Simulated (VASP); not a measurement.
# TaSe2 (v_hb.b) in VASP: single point with PBEsol+D3(BJ)

Aim: the single point of TaSe2 (v_hb.b) with PBEsol+D3(BJ).

Program: VASP 6.6.1. These are calculated values, not measurements. Logs are shortened: lines on timing, memory, paths and dates and some standing lists are left out, and cuts for length are marked.

### Step 1. The cell of the first run

The cell holds a slab with vacuum, 3 atoms: a = 3.392 Å, b = 3.392 Å, c = 25.180 Å, α = 90.00°, β = 90.00°, γ = 120.00°.

### Step 2. Single point, PBEsol+D3(BJ)

The input, INCAR:

```
SYSTEM = TaSe2
  PREC = Accurate
  ENCUT = 400
  EDIFF = 1E-6
  ISMEAR = 0
  SIGMA = 0.04
  LREAL = .FALSE.
  LASPH = .TRUE.
  NELM = 120
  ALGO = Normal
  ISIF = 2
  LWAVE = .FALSE.
  LCHARG = .TRUE.
  LDIPOL = .TRUE.
  IDIPOL = 3
  DIPOL = 0.5 0.5 0.630
  GGA = PS
  IVDW = 12
  LELF = .TRUE.
  LVHAR = .TRUE.
  LVACPOTAV = .TRUE.
  NBANDS = 18
  GGA_COMPAT = .FALSE.
  NELMDL = -8
```

The input, KPOINTS:

```
regular mesh
0
G
  12 12 1
  0 0 0
```

The input, POSCAR:

```
TaSe2
1.0
    3.3921900769      0.0000000000      0.0000000000
   -1.6960950385      2.9377227810      0.0000000000
    0.0000000000      0.0000000000     25.1800000000
Se Ta
2 1
Direct
    0.3333333333      0.6666666667      0.5641925893
    0.3333333333      0.6666666667      0.6968730659
    0.6666666667      0.3333333333      0.6303118026
```

Potentials or basis: VASP PAW PBE potentials, release 64 (Se, Ta_pv).

On the command line:

```sh
cat potpaw_PBE.64/Se/POTCAR potpaw_PBE.64/Ta_pv/POTCAR > POTCAR
mpirun -np 1 vasp_std > vasp.out
```

OUTCAR:

```text
SYSTEM = TaSe2
   PREC = Accurate
   ENCUT = 400
   EDIFF = 1E-6
   ISMEAR = 0
   LREAL = .FALSE.
   LASPH = .TRUE.
   NELM = 120
   ISIF = 2
   GGA = PS
   IVDW = 12
   NELMDL = -8
 IVDW          = 12

 ion  position               nearest neighbor table
   1  0.333  0.667  0.564-   3 2.57   3 2.57   3 2.57
   2  0.333  0.667  0.697-   3 2.58   3 2.58   3 2.58
   3  0.667  0.333  0.630-   1 2.57   1 2.57   1 2.57   2 2.58   2 2.58   2 2.58

  LATTYP: Found a hexagonal cell.
 ALAT       =     3.3921900769
 C/A-ratio  =     7.4229330990

  Lattice vectors:

 A1 = (   3.3921900769,   0.0000000000,   0.0000000000)
 A2 = (  -1.6960950385,   2.9377227810,   0.0000000000)
 A3 = (   0.0000000000,   0.0000000000,  25.1800000000)

Analysis of symmetry for initial positions (statically):
=====================================================================
 Subroutine PRICEL returns:
 Original cell was already a primitive cell.

 Routine SETGRP: Setting up the symmetry group for a
 hexagonal supercell.

 Subroutine GETGRP returns: Found  6 space group operations
 (whereof  6 operations were pure point group operations)
 out of a pool of 24 trial point group operations.

The static configuration has the point symmetry C_3v.

Analysis of symmetry for dynamics (positions and initial velocities):
=====================================================================
 Subroutine PRICEL returns:
 Original cell was already a primitive cell.

 Routine SETGRP: Setting up the symmetry group for a
 hexagonal supercell.

 Subroutine GETGRP returns: Found  6 space group operations
 (whereof  6 operations were pure point group operations)
 out of a pool of 24 trial point group operations.

The dynamic configuration has the point symmetry C_3v.

 Subroutine INISYM returns: Found  6 space group operations
 (whereof  6 operations are pure point group operations),
 and found     1 'primitive' translations

----------------------------------------------------------------------------------------

                                     Primitive cell

  volume of cell :     250.9266

  direct lattice vectors                    reciprocal lattice vectors
     3.392190077  0.000000000  0.000000000     0.294794801  0.170199858  0.000000000
    -1.696095038  2.937722781  0.000000000     0.000000000  0.340399716  0.000000000
     0.000000000  0.000000000 25.180000000     0.000000000  0.000000000  0.039714059

  length of vectors
     3.392190077  3.392190077 25.180000000     0.340399716  0.340399716  0.039714059

  position of ions in fractional coordinates (direct lattice)
     0.333333333  0.666666667  0.564192589
     0.333333333  0.666666667  0.696873066
     0.666666667  0.333333333  0.630311803

  ion indices of the primitive-cell ions
   primitive index   ion index
                 1           1
                 2           2
                 3           3

----------------------------------------------------------------------------------------

 KPOINTS: regular mesh

Automatic generation of k-mesh.
 Grid dimensions read from file:
 generate k-points for:   12   12    1

 Generating k-lattice:

  Cartesian coordinates                     Fractional coordinates (reciprocal lattice)
     0.024566233  0.014183321  0.000000000     0.083333333  0.000000000  0.000000000
     0.000000000  0.028366643  0.000000000     0.000000000  0.083333333  0.000000000
     0.000000000  0.000000000  0.039714059     0.000000000  0.000000000  1.000000000

  Length of vectors
     0.028366643  0.028366643  0.039714059

  Shift w.r.t. Gamma in fractional coordinates (k-lattice)
     0.000000000  0.000000000  0.000000000

 Subroutine IBZKPT returns following result:
 ===========================================

 Found     19 irreducible k-points:

 Following reciprocal coordinates:
            Coordinates               Weight
  0.000000  0.000000  0.000000      1.000000
  0.083333  0.000000  0.000000      6.000000
  0.166667 -0.000000  0.000000      6.000000
  0.250000 -0.000000  0.000000      6.000000
  0.333333 -0.000000  0.000000      6.000000
  0.416667 -0.000000  0.000000      6.000000
[... 11 lines left out ...]
  0.333333  0.250000  0.000000     12.000000
  0.333333  0.333333  0.000000      2.000000
   k-points           NKPTS =     19   k-points in BZ     NKDIM =     19   number of bands    NBANDS=     18
   number of dos      NEDOS =    301   number of ions     NIONS =      3
   total plane-waves  NPLWV =  96768
   dimension x,y,z NGX =    24 NGY =   24 NGZ =  168
   dimension x,y,z NGXF=    48 NGYF=   48 NGZF=  336
   ions per type =               2   1
   NGX,Y,Z   is equivalent  to a cutoff of  11.76, 11.76, 11.09 a.u.
   NGXF,Y,Z  is equivalent  to a cutoff of  23.52, 23.52, 22.18 a.u.
 SYSTEM =  TaSe2
   PREC   = accura    normal or accurate (medium, high low for compatibility)
   ISTART =      0    job   : 0-new  1-cont  2-samecut
   ICHARG =      2    charge: 1-file 2-atom 10-const
   ISPIN  =      1    spin polarized calculation?
   LNONCOLLINEAR =      F non collinear calculations
   LSORBIT =      F    spin-orbit coupling
   LASPH  =      T    aspherical Exc in radial PAW
   ENCUT  =  400.0 eV  29.40 Ry    5.42 a.u.   5.53  5.53 41.06*2*pi/ulx,y,z
   NELM   =    120;   NELMIN=  2; NELMDL= -8     # of ELM steps
   EDIFF  = 0.1E-05   stopping-criterion for ELM
   LREAL  =      F    real-space projection
   EDIFFG = 0.1E-04   stopping-criterion for IOM
   NSW    =      0    number of steps for IOM
   IBRION =     -1    ionic relax: 0-MD 1-quasi-New 2-CG
   NFREE  =      0    steps in history (QN), initial steepest desc. (CG)
   ISIF   =      2    stress and relaxation
   ISYM   =      2    0-nonsym 1-usesym 2-fastsym
   POTIM  = 0.5000    time-step for ionic-motion
   TEBEG  =    0.0;   TEEND  =   0.0 temperature during run
   PSTRESS=    0.0 pullay stress
   NELECT =      23.0000    total number of electrons
   NUPDOWN=      -1.0000    fix difference up-down
   EMIN   =  10.00;   EMAX   =-10.00  energy-range for DOS
   EFERMI =   0.00;   METHOD = LEGACY
   ISMEAR =     0;   SIGMA  =   0.04  broadening in eV -4-tet -1-fermi 0-gaus
   EFERMI_NEDOS =   21; number of points for ismear=-14 and -15
   IALGO  =     38    algorithm
   IMIX   =      4    mixing-type and parameters
     AMIX     =   0.40;   BMIX     =  1.00
     AMIX_MAG =   1.60;   BMIX_MAG =  1.00
  volume/ion in A,a.u.               =      83.64       564.45
  Fermi-wavevector in a.u.,A,eV,Ry     =   0.738134  1.394871  7.413023  0.544842
  Thomas-Fermi vector in A             =   1.831983
   LORBIT       =      0    0 simple, 1 ext, 2 COOP (PROOUT), +10 PAW based schemes
   GGA     = PS    functional components
   LHFCALC =     F    Hartree Fock is set to
   AEXX    =    0.0000 exact exchange contribution
   IVDW    =    12    specifies the selected vdW correction
   LEPSILON=     F    determine dielectric tensor
   LRPA    =     F    only Hartree local field effects (RPA)
 non-spin polarized calculation
 Gauss-broadening in eV      SIGMA  =   0.04
  energy-cutoff  :      400.00
  volume of cell :      250.93
 maximum number of plane-waves:      4667
 NGX is ok and might be reduce to    24
   NGX = 11   NGY = 11   NGZ = 83

 dipolmoment           0.000000      0.000000     -0.000047 electrons x Angstroem

 number of electron      23.0000005 magnetization

 dipolmoment           0.000000      0.000000      0.001091 electrons x Angstroem

 Free energy of the ion-electron system (eV)
  ---------------------------------------------------
  ext. energy  EPLUGINS =         0.00000000
  ---------------------------------------------------
  free energy    TOTEN  =       -22.67166409 eV

  energy without entropy =      -22.66981830  energy(sigma->0) =      -22.67074120

 E-fermi :  -2.9965     XC(G=0):  -3.0905

 val. band max:       -3.0215104312   @ k =   0.2500   0.1667   0.0000
 cond. band min:      -2.8790198496   @ k =   0.1667   0.0833   0.0000
 fundamental gap:      0.1424905816
 Fermi energy:        -2.9965087271

 k-point     1 :       0.0000    0.0000    0.0000
  band No.  band energies     occupation
      1     -37.4139      2.00000
      2     -37.3089      2.00000
      3     -37.3089      2.00000
      4     -17.1848      2.00000
      5     -15.9090      2.00000
      6      -8.5920      2.00000
[... 10 lines left out ...]
     17       1.4145      0.00000
     18       2.1943      0.00000

 k-point     2 :       0.0833    0.0000    0.0000
  band No.  band energies     occupation
      1     -37.4105      2.00000
      2     -37.3261      2.00000
      3     -37.3129      2.00000
      4     -17.0892      2.00000
      5     -15.8675      2.00000
      6      -8.4668      2.00000
[... 10 lines left out ...]
     17       1.8921      0.00000
     18       2.3288      0.00000

 k-point     3 :       0.1667   -0.0000    0.0000
  band No.  band energies     occupation
      1     -37.4010      2.00000
      2     -37.3726      2.00000
      3     -37.3236      2.00000
      4     -16.8168      2.00000
      5     -15.7496      2.00000
      6      -8.1186      2.00000
[... 10 lines left out ...]
     17       2.4800      0.00000
     18       2.6985      0.00000

 k-point     4 :       0.2500   -0.0000    0.0000
  band No.  band energies     occupation
      1     -37.4354      2.00000
      2     -37.3881      2.00000
      3     -37.3382      2.00000
      4     -16.4125      2.00000
      5     -15.5759      2.00000
      6      -7.6849      2.00000
[... 10 lines left out ...]
     17       2.9818      0.00000
     18       3.2651      0.00000

 k-point     5 :       0.3333   -0.0000    0.0000
  band No.  band energies     occupation
      1     -37.4974      2.00000
      2     -37.3751      2.00000
      3     -37.3527      2.00000
      4     -15.9576      2.00000
      5     -15.3844      2.00000
      6      -7.9300      2.00000
[... 10 lines left out ...]
     17       3.2124      0.00000
     18       3.9225      0.00000

 k-point     6 :       0.4167   -0.0000    0.0000
  band No.  band energies     occupation
      1     -37.5423      2.00000
      2     -37.3656      2.00000
      3     -37.3633      2.00000
      4     -15.5783      2.00000
      5     -15.2299      2.00000
      6      -8.5042      2.00000
[... 10 lines left out ...]
     17       2.4179      0.00000
     18       4.1362      0.00000

 k-point     7 :       0.5000   -0.0000    0.0000
  band No.  band energies     occupation
      1     -37.5586      2.00000
      2     -37.3672      2.00000
      3     -37.3621      2.00000
      4     -15.4262      2.00000
      5     -15.1696      2.00000
      6      -8.7321      2.00000
[... 10 lines left out ...]
     17       2.1803      0.00000
     18       4.3499      0.00000

 k-point     8 :       0.0833    0.0833    0.0000
  band No.  band energies     occupation
      1     -37.4040      2.00000
      2     -37.3571      2.00000
      3     -37.3210      2.00000
      4     -16.9051      2.00000
      5     -15.7877      2.00000
      6      -8.2281      2.00000
[... 10 lines left out ...]
     17       2.3577      0.00000
     18       2.5807      0.00000
[... 124 lines left out ...]
     17       3.9053      0.00000
     18       4.2024      0.00000

 k-point    15 :       0.3333    0.1667    0.0000
  band No.  band energies     occupation
      1     -37.5275      2.00000
      2     -37.3992      2.00000
      3     -37.3621      2.00000
      4     -15.4468      2.00000
      5     -15.1634      2.00000
      6      -8.1987      2.00000
[... 10 lines left out ...]
     17       3.0308      0.00000
     18       4.7376      0.00000

 k-point    16 :       0.4167    0.1667    0.0000
  band No.  band energies     occupation
      1     -37.5383      2.00000
      2     -37.4060      2.00000
      3     -37.3591      2.00000
      4     -15.3138      2.00000
      5     -15.1079      2.00000
      6      -8.3576      2.00000
[... 10 lines left out ...]
     17       2.4820      0.00000
     18       5.2034      0.00000

 k-point    17 :       0.2500    0.2500    0.0000
  band No.  band energies     occupation
      1     -37.5128      2.00000
      2     -37.4142      2.00000
      3     -37.3622      2.00000
      4     -15.4535      2.00000
      5     -15.1613      2.00000
      6      -7.9343      2.00000
[... 10 lines left out ...]
     17       3.6100      0.00000
     18       4.6447      0.00000

 k-point    18 :       0.3333    0.2500    0.0000
  band No.  band energies     occupation
      1     -37.5160      2.00000
      2     -37.4390      2.00000
      3     -37.3574      2.00000
      4     -15.2487      2.00000
      5     -15.0709      2.00000
      6      -7.9572      2.00000
[... 10 lines left out ...]
     17       3.1136      0.00000
     18       4.4459      0.00000

 k-point    19 :       0.3333    0.3333    0.0000
  band No.  band energies     occupation
      1     -37.4979      2.00000
      2     -37.4675      2.00000
      3     -37.3557      2.00000
      4     -15.1751      2.00000
      5     -15.0350      2.00000
      6      -7.7462      2.00000
[... 10 lines left out ...]
     17       3.3274      0.00000
     18       3.8432      0.00000

------------------------ aborting loop because EDIFF is reached ----------------------------------------

 Edisp (eV)   -0.82813

 E8    (eV) :    -0.5821

  FORCE on cell =-STRESS in cart. coord.  units (eV):
  Direction    XX          YY          ZZ          XY          YZ          ZX
  --------------------------------------------------------------------------------------
  -------------------------------------------------------------------------------------
  Total       0.14184     0.14184     0.24729    -0.00000     0.00000     0.00000
  in kB       0.90568     0.90568     1.57893    -0.00000     0.00000     0.00000
  external pressure =        1.13 kB  Pullay stress =        0.00 kB

 VOLUME and BASIS-vectors are now :
 -----------------------------------------------------------------------------
  energy-cutoff  :      400.00
  volume of cell :      250.93
      direct lattice vectors                 reciprocal lattice vectors
     3.392190077  0.000000000  0.000000000     0.294794801  0.170199858  0.000000000
    -1.696095038  2.937722781  0.000000000     0.000000000  0.340399716  0.000000000
     0.000000000  0.000000000 25.180000000     0.000000000  0.000000000  0.039714059

 POSITION                                       TOTAL-FORCE (eV/Angst)
 -----------------------------------------------------------------------------------
     -0.00000      1.95848     14.20637         0.000000     -0.000000     -0.143520
     -0.00000      1.95848     17.54726         0.000000     -0.000000      0.022478
      1.69610      0.97924     15.87125        -0.000000      0.000000      0.121042
 -----------------------------------------------------------------------------------
    total drift:                               -0.000000      0.000000     -0.000768

  FREE ENERGIE OF THE ION-ELECTRON SYSTEM (eV)
  ---------------------------------------------------
  free  energy   TOTEN  =       -23.4997970559 eV

  energy  without entropy=      -23.4979512677  energy(sigma->0) =      -23.49887416

 vacuum level on the upper side and lower side of the slab         2.452         2.432
```

Wall time 72 s (1 thread of Intel Xeon 6975P-C (Granite Rapids), shared host); peak memory 0.31 GiB.

What came out:

```yaml
Free_energy: -23.4998 eV
Largest_force: 0.144 eV/Å
Dispersion_energy_per_atom: -0.276 eV
```

Forces in eV/Å, atoms in the order of the input:
```
Se   0.000  0.000 -0.144
Se   0.000  0.000  0.022
Ta   0.000  0.000  0.121
```

Caveat: the PAW data sets were made with another functional, which shifts forces and pressure a little; spin-orbit coupling is left out, which moves the levels of the heavy elements.
